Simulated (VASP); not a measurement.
Write the native input for VASP 6.6.1 that does the following.

- Task: single point
- Functional: PBEsol
- Potentials or basis: VASP PAW PBE potentials, release 64 (Ac, As)
- Cutoff: 520 eV
- k mesh: 8 × 8 × 8
- Occupations: gaussian, width 0.05 eV
- Spin: no spin polarisation
- Dipole correction: no
- Further INCAR settings: ALGO = Fast; EDIFF = 1e-06; NBANDS = 15

The structure of AcAs lies in POSCAR:

```
AcAs
1.0
    2.2452531275      1.2962974976      3.6726032019
   -2.2452531275      1.2962974976      3.6726032019
    0.0000000000     -2.5925949951      3.6726032019
Ac As
1 1
Direct
    0.5000000000      0.5000000000      0.5000000000
    0.0154285571      0.0154285571     -0.0308571143
```

This cell differs from its parent crystal: atom 2 (As) moved 0.12 Å along y.

These files were run (other wordings do the same):

INCAR

```
SYSTEM = AcAs
  PREC = Accurate
  ENCUT = 520
  EDIFF = 1E-6
  ISMEAR = 0
  SIGMA = 0.05
  LREAL = .False.
  LASPH = .True.
  NELM = 100
  ALGO = Fast
  ISIF = 2
  LWAVE = .False.
  LCHARG = .True.
  GGA = PS
  LELF = .True.
  LVHAR = .True.
  NBANDS = 15
```

KPOINTS

```
Automatic mesh
0
Gamma
  8 8 8
  0 0 0
```

Potentials or basis: VASP PAW PBE potentials, release 64 (Ac, As).

Launch:

```bash
$ cat potpaw_PBE.64/Ac/POTCAR potpaw_PBE.64/As/POTCAR > POTCAR
$ mpirun -np 1 vasp_std > vasp.out
```

Results of the run:

The pressure is 0.2 GPa, the largest force is 0.295 eV/Å and the band gap on the k mesh is 0.09 eV (least direct gap 0.23 eV).

Caveat: the cell differs from its parent crystal (atom 2 (As) moved 0.12 Å along y); the PAW data sets were made with another functional, which shifts forces and pressure a little; spin-orbit coupling is left out, which moves the levels of the heavy elements.

Run time: 2.4 min on 1 thread of Intel(R) Xeon(R) 6975P-C (Granite Rapids) (shared host), peak memory 0.36 GiB.
